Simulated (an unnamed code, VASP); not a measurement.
**Two plane-wave programs on NbC2**

```
CELL_PARAMETERS angstrom
5.13682 0.00000 0.00000
0.00000 5.13682 0.00000
0.00000 0.00000 5.13682
ATOMIC_POSITIONS crystal
Nb 0.00000 0.00000 0.00000
Nb 0.50000 0.00000 0.50000
Nb 0.00000 0.50000 0.50000
Nb 0.50000 0.50000 0.00000
C 0.92300 0.07700 0.57700
C 0.07700 0.92300 0.42300
C 0.07700 0.57700 0.92300
C 0.92300 0.42300 0.07700
C 0.57700 0.92300 0.07700
C 0.42300 0.07700 0.92300
C 0.57700 0.57700 0.57700
C 0.42300 0.42300 0.42300
```

Alike in both runs: functional PBE; k mesh 3 × 3 × 3; occupations gaussian, width 0.2 eV; no spin polarisation.

The unnamed code relaxed the structure, and its values are those at the end. VASP's run is a single point on that final structure, the one shown.

```csv
,VASP,unnamed code
version,VASP 6.6.1,unnamed code
potentials or method,"VASP PAW PBE potentials, release 64 (Nb_sv, C_h)","scalar-relativistic, plane waves, PAW"
plane-wave cutoff (eV),1300,420
valence electrons in the cell,84,84
```

|  | VASP | unnamed code | unnamed code less VASP |
| --- | --- | --- | --- |
| gap on the k mesh at the Fermi level (eV) | none | none | - |
| pressure (GPa) | -0.6 | -0.3 | +0.31 |
| rms of the force components (eV/Å) | 0.028 | 0.023 | -0.0049 |

A gap of «none» marks a metal or a gap that the smearing closes.

The k mesh is coarse, so the values compare programs but aren't converged.

Cost of the runs:

|  | unnamed code | VASP |
| --- | --- | --- |
| wall time | 8.3 s | not given |
| run on | 1 thread | 1 core |
| processor | Intel Xeon 6975P-C (Granite Rapids) | AMD EPYC 7R43 (Zen 3) |
| launch command | `dft run input.yaml --threads 1 --pin off --max-ram 2560MiB --backend cpu --events-out ev --progress --plain --runs-dir out` | `mpirun -np 1 vasp_std > vasp.out` |

Each time is that of a single run on a shared host, so it is rough. The unnamed code's time covers its whole relaxation, of 5 steps. The unnamed code was a development build.
